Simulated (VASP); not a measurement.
Here is a VASP 6.6.1 calculation.

INCAR

```
ALGO     = Normal         # electronic algorithm
EDIFF    = 1E-6           # SCF threshold, eV
ENCUT    = 520            # plane-wave cutoff, eV
GGA      = PE             # functional
ISIF     = 2              # what is computed and relaxed
ISMEAR   = 0              # smearing method
LASPH    = True           # aspherical terms in the spheres
LCHARG   = True           # write CHGCAR
LELF     = True           # ELF
LREAL    = Auto         
LVHAR    = True         
LWAVE    = False          # write WAVECAR
NBANDS   = 73             # bands
NELM     = 80             # most SCF steps
PREC     = Accurate       # precision mode
SIGMA    = 0.05           # smearing width, eV
```

File KPOINTS:

```
k-points
0
Gamma
  6 6 2
```

The input POSCAR:

```
BaTiO3
1.0
    2.8630706609     -1.6529946168     -2.3563003513
    0.0000000000      3.3059892335     -2.3563003513
    9.4481331809      4.4630854653      6.3620109486
Ba Ti O
3 3 9
Direct
    0.7694000317      0.9950454834      0.7521515055
    0.9694000317      0.9950454834      0.0854848389
    0.8694000317      0.9950454834      0.4188181722
    0.2037437323      0.4808124839      0.9235625054
    0.4037437323      0.4808124839      0.2568958387
    0.3037437323      0.4808124839      0.5902291720
    0.2376167661      0.0222297307      0.9132979497
    0.4376167661      0.0222297307      0.2466312830
    0.3376167661      0.0222297307      0.5799646163
   -0.2517596542      0.5116061510      0.9132979497
   -0.0517596542      0.5116061510      0.2466312830
   -0.1517596542      0.5116061510      0.5799646163
    0.4886791241      0.5116061510      0.0764234231
    0.3886791241      0.5116061510      0.4097567564
    0.2886791241      0.5116061510      0.7430900898
```

Potentials or basis: VASP PAW PBE potentials, release 64 (Ba_sv, Ti_sv, O).

Launch:

```bash
$ cat potpaw_PBE.64/Ba_sv/POTCAR potpaw_PBE.64/Ti_sv/POTCAR potpaw_PBE.64/O/POTCAR > POTCAR
$ mpirun -np 1 vasp_std > vasp.out
```

Problem. Estimate the largest force.

Solution. 5.500 eV/Å.

Problem. Predict the pressure.

Solution. 3.6 GPa.

Stress tensor (GPa, compression positive):
```
-5.44  3.31  5.01
 3.31  6.01  4.62
 5.01  4.62 10.27
```

Caveat: the cell differs from its parent crystal (the part above a cut slid along it); the stress differs along the axes, from -5 to 10 GPa; forces of over 1 eV/Å act on the atoms, so gaps and moduli don't describe the material at rest.

Timing: the PBE single point behind this (15 atoms in its input) took 31 min (wall time) on one MPI rank of Intel Xeon 6975P-C (Granite Rapids). The host was shared, so the time is rough.
